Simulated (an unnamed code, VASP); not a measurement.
**Two plane-wave programs on In2O**

File INCAR:

```
  PREC = Accurate
  ENCUT = 600
  EDIFF = 1E-7
  ISMEAR = 0
  SIGMA = 0.1
  LREAL = False
  LASPH = True
  NELM = 120
  ALGO = Normal
  ISIF = 3
  LWAVE = False
  LCHARG = False
  GGA = PE
  IBRION = 2
  NSW = 90
  EDIFFG = -0.04
  GGA_COMPAT = False
  NELMIN = 4
```

The input KPOINTS:

```
regular mesh
0
Gamma
  4 4 6
```

File POSCAR:

```
In2O
1.0
    4.1132436700      0.0000000000      0.0000000000
    0.0000000000      4.1132436700      0.0000000000
    0.0000000000      0.0000000000      2.9085024900
In O
2 1
Direct
    0.0000000000      0.5000000000      0.0000000000
    0.5000000000      0.0000000000      0.0000000000
    0.5000000000      0.5000000000      0.5000000000
```

Input for the unnamed code:

```yaml
crystal:
  lattice:
    - [4.11324367, 0.0, 0.0]
    - [0.0, 4.11324367, 0.0]
    - [0.0, 0.0, 2.90850249]
  atoms:
    - { symbol: In, position: [0.0, 0.5, 0.0] }
    - { symbol: In, position: [0.5, 0.0, 0.0] }
    - { symbol: O, position: [0.5, 0.5, 0.5] }
basis:
  ecutwfc: 420
kpoints:
  mp_grid: { grid: [4, 4, 6] }
hamiltonian:
  xc: pbe
scf:
  occupations: { method: gaussian, width: 0.1 }
  lower_state_search: "off"
output:
  forces: true
  stress: true
  eigenvalues: true
relax:
  adjacent_minimum: "off"
  f_tol: 0.04
  max_steps: 70
  cell: { stress_tol: 0.4 }
```

Change from the starting cell: ordered vacancies on the anion sites of caesium chloride (P4/mmm, No. 123).

Alike in both runs: task relaxation of cell and atoms; functional PBE; k mesh 4 × 4 × 6; occupations gaussian, width 0.1 eV; no spin polarisation.

```csv
,VASP,unnamed code
version,VASP 6.6.1,unnamed code
potentials or method,"VASP PAW PBE potentials, release 64 (In_d, O), cutoff 600 eV","scalar-relativistic, plane waves, PAW"
valence electrons in the cell,32,32
```

The unnamed code gave:

| Quantity | Value |
| --- | --- |
| gap on the k mesh at the Fermi level, each at its own relaxed structure (eV) | none |
| relaxed volume (Å³/atom) | 20.14 |
| relaxed cell length with the largest relative difference (Å) | 3.249 |

Task: Which values does VASP return?

Result: gap on the k mesh at the Fermi level, each at its own relaxed structure (eV): none; relaxed volume (Å³/atom): 20.22; relaxed cell length with the largest relative difference (Å): 3.261.

A gap of «none» marks a metal or a gap that the smearing closes.

The k mesh is coarse, so the values compare programs but aren't converged. Noted on VASP's run: the volume moved by over 15 %.

How long it took:

- unnamed code: 10 s of wall time on 1 thread of an Arm Neoverse V2, started by `dft run input.yaml --threads 1 --pin off --max-ram 2048MiB --backend cpu --events-out ev --progress --plain --runs-dir out`.

Each run was timed once on a host shared with other jobs, which can slow it. The unnamed code's time covers its whole relaxation, of 7 steps. The unnamed code was a development build. These times show the scale of the cost.
